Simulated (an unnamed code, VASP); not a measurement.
## Two plane-wave programs on TaN

```xyz
2
Lattice="0.0000 2.2086 2.2086 2.2086 0.0000 2.2086 2.2086 2.2086 0.0000" Properties=species:S:1:pos:R:3 pbc="T T T"
Ta    2.2019    2.2019    2.2019
N     0.0866    0.0866    0.0866
```

Change from the starting cell: mode 4 (383.7 1/cm) frozen in, largest displacement +0.150 Å.

Alike in both runs: task single point; functional PBE; k mesh 24 × 24 × 24; occupations gaussian, width 0.15 eV; no spin polarisation.

|  | VASP | unnamed code |
| --- | --- | --- |
| version | VASP 6.6.1 | unnamed code |
| potentials or method | VASP PAW PBE potentials, release 64 (Ta_pv, N) | scalar-relativistic, plane waves, PAW |
| plane-wave cutoff (eV) | 600 | 420 |
| valence electrons in the cell | 16 | 18 |

```tsv
	VASP	unnamed code	unnamed code less VASP
gap on the k mesh at the Fermi level (eV)	none	none	-
pressure (GPa)	4.8	4.1	-0.70
traceless stress, the component that is largest in VASP (GPa)	-1.18	-1.16	+0.011
rms of the force components (eV/Å)	0.749	0.745	-0.0036
```

Atom by atom the forces differ by 0.004 eV/Å (rms over components). A gap of «none» marks a metal or a gap that the smearing closes. The functional is the same, so the differences come from potentials, cutoffs and numerics. VASP's potentials hold 16 valence electrons a cell and the unnamed code's 18, so a difference there can come from the potentials and not from the codes.

Spin-orbit coupling is off throughout.

Run times:

|  | VASP | unnamed code |
| --- | --- | --- |
| wall time | not given | 19 s |
| run on | 1 core | 2 threads |
| processor | virtual AMD Turin | Intel Xeon Platinum 8259CL (Skylake/Cascade Lake) |
| launch command | `mpirun -np 1 vasp_std > vasp.out` | `dft run input.yaml --threads 2 --pin off --max-ram 5120MiB --backend cpu --events-out ev --progress --plain --runs-dir out` |

Each run was timed once on a shared host, so it is rough. A run may also have computed things that aren't shown. The unnamed code was a development build. These times show the scale of the cost.
